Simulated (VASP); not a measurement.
# MgZrH4 (Cmmm) in VASP: further runs

MgZrH4 is run at these levels: PBE; tasks: relaxation of cell and atoms, single point.

All numbers are computed with VASP 6.6.1; they aren't measurements. Logs are shortened: lines on timing, memory, paths and dates and some standing lists are left out, and cuts for length are marked.

## (1) The cell of the first run

Symmetry: Cmmm, No. 65, orthorhombic system. The conventional cell has a = 4.472 Å, b = 5.328 Å, c = 4.477 Å, α = 90.00°, β = 90.00°, γ = 90.00°. Mg (site symmetry mmm) has 10 H at 2.11 to 2.31 Å within 2.8 Å. Within 2.8 Å of Zr (site symmetry mmm) lie 10 H at 2.11 to 2.31 Å. H (site symmetry m2m) has 1 H at 1.11 Å within 1.5 Å. H (site symmetry m2m) has 1 H at 1.11 Å within 1.5 Å.

The cell was generated, and may not be a known phase.

## (2) Relaxation of cell and atoms, PBE

File INCAR:

```
ALGO = Normal
EDIFF = 1E-7
EDIFFG = -0.08
ENCUT = 600
GGA = PE
GGA_COMPAT = F
IBRION = 2
ISIF = 3
ISMEAR = 0
LASPH = T
LCHARG = F
LREAL = F
LWAVE = F
NELM = 120
NELMIN = 4
NSW = 36
PREC = Accurate
SIGMA = 0.15
```

File KPOINTS:

```
k-points
0
Gamma
  4 4 3
```

File POSCAR:

```
MgZrH4
1.0
    2.2362348000     -2.6642075600      0.0000000000
    2.2362348000      2.6642075600      0.0000000000
    0.0000000000      0.0000000000      4.4768340400
Mg Zr H
1 1 4
Direct
    0.5000000000      0.5000000000      0.5000000000
    0.0000000000      0.0000000000      0.0000000000
    0.6040390100      0.3959609900      0.0000000000
    0.1042140100      0.8957859900      0.5000000000
    0.8957859900      0.1042140100      0.5000000000
    0.3959609900      0.6040390100      0.0000000000
```

Potentials or basis: VASP PAW PBE potentials, release 64 (Mg, Zr_sv, H).

Started as:

```console
> cat potpaw_PBE.64/Mg/POTCAR potpaw_PBE.64/Zr_sv/POTCAR potpaw_PBE.64/H/POTCAR > POTCAR
> mpirun -np 1 vasp_std > vasp.out
```

OUTCAR:

```text
EDIFF = 1E-7
   EDIFFG = -0.08
   ENCUT = 600
   GGA = PE
   IBRION = 2
   ISIF = 3
   ISMEAR = 0
   LASPH = T
   LREAL = F
   NELM = 120
   NELMIN = 4
   NSW = 36
   PREC = Accurate

 ion  position               nearest neighbor table
   1  0.500  0.500  0.500-   4 2.11   5 2.11   2 3.16   2 3.16   2 3.16   2 3.16   2 3.48   2 3.48
                             2 3.48   2 3.48
   2  0.000  0.000  0.000-   3 2.11   6 2.11   3 2.30   6 2.30   3 2.30   6 2.30   4 2.31   5 2.31
                             5 2.31   4 2.31   1 3.16   1 3.16   1 3.16   1 3.16   1 3.48   1 3.48
   3  0.604  0.396  0.000-   2 2.11   2 2.30   2 2.30
   4  0.104  0.896  0.500-   1 2.11   2 2.31   2 2.31
   5  0.896  0.104  0.500-   1 2.11   2 2.31   2 2.31
   6  0.396  0.604  0.000-   2 2.11   2 2.30   2 2.30

  LATTYP: Found a base centered orthorhombic cell.
 ALAT       =     4.4724696000
 B/A-ratio  =     1.1913809587
 C/A-ratio  =     1.0009758456

  Lattice vectors:

 A1 = (   2.2362348000,  -2.6642075600,   0.0000000000)
 A2 = (   2.2362348000,   2.6642075600,   0.0000000000)
 A3 = (   0.0000000000,   0.0000000000,   4.4768340400)

Analysis of symmetry for initial positions (statically):
=====================================================================
 Subroutine PRICEL returns:
 Original cell was already a primitive cell.

 Routine SETGRP: Setting up the symmetry group for a
 base centered orthorhombic supercell.

 Subroutine GETGRP returns: Found  8 space group operations
 (whereof  8 operations were pure point group operations)
 out of a pool of  8 trial point group operations.

The static configuration has the point symmetry D_2h.

Analysis of symmetry for dynamics (positions and initial velocities):
=====================================================================
 Subroutine PRICEL returns:
 Original cell was already a primitive cell.

 Routine SETGRP: Setting up the symmetry group for a
 base centered orthorhombic supercell.

 Subroutine GETGRP returns: Found  8 space group operations
 (whereof  8 operations were pure point group operations)
 out of a pool of  8 trial point group operations.

The dynamic configuration has the point symmetry D_2h.

 Subroutine INISYM returns: Found  8 space group operations
 (whereof  8 operations are pure point group operations),
 and found     1 'primitive' translations

----------------------------------------------------------------------------------------

                                     Primitive cell

  volume of cell :      53.3441

  direct lattice vectors                    reciprocal lattice vectors
     2.236234800 -2.664207560  0.000000000     0.223590117 -0.187673066  0.000000000
     2.236234800  2.664207560  0.000000000     0.223590117  0.187673066  0.000000000
     0.000000000  0.000000000  4.476834040     0.000000000  0.000000000  0.223372140

  length of vectors
     3.478325460  3.478325460  4.476834040     0.291913891  0.291913891  0.223372140

  position of ions in fractional coordinates (direct lattice)
     0.500000000  0.500000000  0.500000000
     0.000000000  0.000000000  0.000000000
     0.604039010  0.395960990  0.000000000
     0.104214010  0.895785990  0.500000000
     0.895785990  0.104214010  0.500000000
     0.395960990  0.604039010  0.000000000

  ion indices of the primitive-cell ions
   primitive index   ion index
                 1           1
                 2           2
                 3           3
                 4           4
                 5           5
                 6           6

----------------------------------------------------------------------------------------

 KPOINTS: k-points

Automatic generation of k-mesh.
 Grid dimensions read from file:
 generate k-points for:    4    4    3

 Generating k-lattice:

  Cartesian coordinates                     Fractional coordinates (reciprocal lattice)
     0.055897529 -0.046918266  0.000000000     0.250000000 -0.000000000  0.000000000
     0.055897529  0.046918266  0.000000000    -0.000000000  0.250000000  0.000000000
     0.000000000  0.000000000  0.074457380     0.000000000  0.000000000  0.333333333

  Length of vectors
     0.072978473  0.072978473  0.074457380

  Shift w.r.t. Gamma in fractional coordinates (k-lattice)
     0.000000000  0.000000000  0.000000000

 Subroutine IBZKPT returns following result:
 ===========================================

 Found     14 irreducible k-points:

 Following reciprocal coordinates:
            Coordinates               Weight
  0.000000  0.000000  0.000000      1.000000
  0.250000 -0.000000  0.000000      4.000000
  0.500000 -0.000000  0.000000      2.000000
  0.250000  0.250000  0.000000      2.000000
  0.500000  0.250000  0.000000      4.000000
 -0.250000  0.250000  0.000000      2.000000
  0.500000  0.500000  0.000000      1.000000
  0.000000  0.000000  0.333333      2.000000
  0.250000 -0.000000  0.333333      8.000000
  0.500000 -0.000000  0.333333      4.000000
  0.250000  0.250000  0.333333      4.000000
  0.500000  0.250000  0.333333      8.000000
 -0.250000  0.250000  0.333333      4.000000
  0.500000  0.500000  0.333333      2.000000
   k-points           NKPTS =     14   k-points in BZ     NKDIM =     14   number of bands    NBANDS=     13
   number of dos      NEDOS =    301   number of ions     NIONS =      6
   total plane-waves  NPLWV =  28224
   dimension x,y,z NGX =    28 NGY =   28 NGZ =   36
   dimension x,y,z NGXF=    56 NGYF=   56 NGZF=   72
   ions per type =               1   1   4
   NGX,Y,Z   is equivalent  to a cutoff of  13.38, 13.38, 13.37 a.u.
   NGXF,Y,Z  is equivalent  to a cutoff of  26.77, 26.77, 26.74 a.u.
 SYSTEM =  unknown system
   PREC   = accura    normal or accurate (medium, high low for compatibility)
   ISTART =      0    job   : 0-new  1-cont  2-samecut
   ICHARG =      2    charge: 1-file 2-atom 10-const
   ISPIN  =      1    spin polarized calculation?
   LNONCOLLINEAR =      F non collinear calculations
   LSORBIT =      F    spin-orbit coupling
   LASPH  =      T    aspherical Exc in radial PAW
   ENCUT  =  600.0 eV  44.10 Ry    6.64 a.u.   6.95  6.95  8.94*2*pi/ulx,y,z
   NELM   =    120;   NELMIN=  4; NELMDL= -5     # of ELM steps
   EDIFF  = 0.1E-06   stopping-criterion for ELM
   LREAL  =      F    real-space projection
   EDIFFG = -.8E-01   stopping-criterion for IOM
   NSW    =     36    number of steps for IOM
   IBRION =      2    ionic relax: 0-MD 1-quasi-New 2-CG
   NFREE  =      1    steps in history (QN), initial steepest desc. (CG)
   ISIF   =      3    stress and relaxation
   ISYM   =      2    0-nonsym 1-usesym 2-fastsym
   POTIM  = 0.5000    time-step for ionic-motion
   TEBEG  =    0.0;   TEEND  =   0.0 temperature during run
   PSTRESS=    0.0 pullay stress
   NELECT =      18.0000    total number of electrons
   NUPDOWN=      -1.0000    fix difference up-down
   EMIN   =  10.00;   EMAX   =-10.00  energy-range for DOS
   EFERMI =   0.00;   METHOD = LEGACY
   ISMEAR =     0;   SIGMA  =   0.15  broadening in eV -4-tet -1-fermi 0-gaus
   EFERMI_NEDOS =   21; number of points for ismear=-14 and -15
   IALGO  =     38    algorithm
   IMIX   =      4    mixing-type and parameters
     AMIX     =   0.40;   BMIX     =  1.00
     AMIX_MAG =   1.60;   BMIX_MAG =  1.00
  volume/ion in A,a.u.               =       8.89        60.00
  Fermi-wavevector in a.u.,A,eV,Ry     =   1.139734  2.153785 17.673882  1.298994
  Thomas-Fermi vector in A             =   2.276437
   LORBIT       =      0    0 simple, 1 ext, 2 COOP (PROOUT), +10 PAW based schemes
   GGA     = PE    functional components
   LHFCALC =     F    Hartree Fock is set to
   AEXX    =    0.0000 exact exchange contribution
   IVDW    =     0    specifies the selected vdW correction
   LEPSILON=     F    determine dielectric tensor
   LRPA    =     F    only Hartree local field effects (RPA)
 conjugate gradient relaxation of ions
 non-spin polarized calculation
 Gauss-broadening in eV      SIGMA  =   0.15
  energy-cutoff  :      600.00
  volume of cell :       53.34
 maximum number of plane-waves:      1793
   NGX = 13   NGY = 13   NGZ = 17

--------------------------------------- Ionic step        1  -------------------------------------------

 number of electron      18.0000002 magnetization

 Free energy of the ion-electron system (eV)
  ---------------------------------------------------
  ext. energy  EPLUGINS =         0.00000000
  ---------------------------------------------------
  free energy    TOTEN  =       -22.28267300 eV

  energy without entropy =      -22.23757198  energy(sigma->0) =      -22.26012249

------------------------ aborting loop because EDIFF is reached ----------------------------------------

  FORCE on cell =-STRESS in cart. coord.  units (eV):
  Direction    XX          YY          ZZ          XY          YZ          ZX
  --------------------------------------------------------------------------------------
  -------------------------------------------------------------------------------------
  Total       -2.0518729      2.4938881     -2.2069761      0.0000000      0.0000000      0.0000000
  in kB      -61.6275052     74.9033244    -66.2859933      0.0000000      0.0000000      0.0000000
  external PRESSURE =     -17.6700580 kB  Pullay stress =       0.0000000 kB
[... 101 lines left out ...]
  FREE ENERGIE OF THE ION-ELECTRON SYSTEM (eV)
  ---------------------------------------------------
  free  energy   TOTEN  =       -23.7068693355 eV

  energy  without entropy=      -23.7003360208  energy(sigma->0) =      -23.70360268

[... ionic steps 4 to 7 ...]

--------------------------------------- Ionic step        8  -------------------------------------------

 number of electron      18.0000000 magnetization

------------------------ aborting loop because EDIFF is reached ----------------------------------------

  FORCE on cell =-STRESS in cart. coord.  units (eV):
  Direction    XX          YY          ZZ          XY          YZ          ZX
  --------------------------------------------------------------------------------------
  -------------------------------------------------------------------------------------
  Total       -0.2690171      0.1304914      0.4125914      0.0000000      0.0000000      0.0000000
  in kB       -8.6227043      4.1825926     13.2246405      0.0000000      0.0000000      0.0000000
  external PRESSURE =       2.9281763 kB  Pullay stress =       0.0000000 kB
[... 65 lines left out ...]
  energy  without entropy=      -23.9521405016  energy(sigma->0) =      -23.95688041

--------------------------------------- Ionic step       10  -------------------------------------------

 number of electron      18.0000002 magnetization

 Free energy of the ion-electron system (eV)
  ---------------------------------------------------
  ext. energy  EPLUGINS =         0.00000000
  ---------------------------------------------------
  free energy    TOTEN  =       -23.96400984 eV

  energy without entropy =      -23.95479500  energy(sigma->0) =      -23.95940242

 E-fermi :   6.4173     XC(G=0): -10.5749

 val. band max:        6.2217995262   @ k =   0.0000   0.0000   0.0000
 cond. band min:       6.4311315385   @ k =   0.0000   0.0000   0.3333
 fundamental gap:      0.2093320123
 Fermi energy:         6.4172871884

 k-point     1 :       0.0000    0.0000    0.0000
  band No.  band energies     occupation
      1     -42.8346      2.00000
      2     -20.8774      2.00000
      3     -20.8656      2.00000
      4     -20.8329      2.00000
      5      -3.8098      2.00000
      6      -0.0310      2.00000
      7       4.9314      2.00000
      8       5.5598      2.00000
      9       6.2218      1.93468
     10       6.9679      0.00000
     11       7.5910      0.00000
     12       8.0581      0.00000
     13       8.3452      0.00000
[... 239 lines left out ...]
  FREE ENERGIE OF THE ION-ELECTRON SYSTEM (eV)
  ---------------------------------------------------
  free  energy   TOTEN  =       -23.9640098385 eV

  energy  without entropy=      -23.9547949981  energy(sigma->0) =      -23.95940242

 reached required accuracy - stopping structural energy minimisation
```

Run time: 1.8 min. Hardware: 1 thread of Intel Xeon 8481C, shared host; peak memory 0.19 GiB.

Results:

```
Free energy                           : -23.9640 eV
Relaxed volume                        : 8.37 Å³/atom
Relaxed cell                          : a = 3.685 Å, b = 3.685 Å, c = 4.060 Å, α = 90.00°, β = 90.00°, γ = 114.41°
Space group after relaxing (to 0.1 Å) : Cmmm (No. 65)
Energy gained by relaxing             : 280.2 meV/atom
Ionic steps                           : 10
Pressure after relaxing               : -0.1 GPa
Largest force after relaxing          : 0.007 eV/Å
Band gap on the k mesh                : zero (filled and empty bands touch)
```

Forces on the atoms (eV/Å):
```
Mg   0.000  0.000  0.000
Zr   0.000  0.000  0.000
H    0.000 -0.005  0.000
H    0.000 -0.007  0.000
H    0.000  0.007  0.000
H    0.000  0.005  0.000
```

The path:
| step | energy change (eV) | largest force (eV/Å) | pressure (GPa) | volume (Å³) |
| --- | --- | --- | --- | --- |
| 1 | 0.0000 | 1.0983 | -1.77 | 53.34 |
| 2 | -0.3581 | 1.2357 | -2.19 | 52.57 |
| 3 | -1.4242 | 0.6564 | 0.15 | 50.00 |
| 4 | -0.1388 | 2.1106 | 19.85 | 43.99 |
| 5 | -1.5846 | 0.6257 | 3.44 | 48.52 |
| 6 | -1.5873 | 0.5676 | 3.09 | 48.66 |
| 7 | -1.6600 | 0.3352 | -0.10 | 50.24 |
| 8 | -1.6620 | 0.2889 | 0.29 | 49.99 |
| 9 | -1.6789 | 0.0975 | 0.03 | 50.13 |
| 10 | -1.6813 | 0.0069 | -0.08 | 50.21 |

Final structure:
```xyz
6
Lattice="1.9959 -3.0978 0.0000 1.9959 3.0978 0.0000 0.0000 0.0000 4.0603" Properties=species:S:1:pos:R:3 pbc="T T T"
Mg    1.9959    0.0000    2.0301
Zr    0.0000    0.0000    0.0000
H     1.9959   -0.9533    0.0000
H     1.9959    2.1765    2.0301
H     1.9959   -2.1765    2.0301
H     1.9959    0.9533    0.0000
```

Levels at points of the mesh, in eV from the Fermi level:
| k point | band 7 | band 8 | band 9 | band 10 | band 11 | band 12 |
| --- | --- | --- | --- | --- | --- | --- |
| (0.00, 0.00, 0.00) | -1.49 | -0.86 | -0.20 | 0.55 | 1.17 | 1.64 |
| (0.50, 0.00, 0.00) | -4.83 | -1.97 | -1.03 | 1.42 | 1.60 | 3.22 |
| (0.50, 0.50, 0.00) | -6.03 | -1.44 | -0.55 | 0.57 | 1.92 | 2.58 |

Caveat: the k points lie up to 0.52 Å⁻¹ apart in the final cell.

(Continued in part 2 of 2.)

The gap in the log of VASP goes by the Fermi energy; the results here count the filled bands.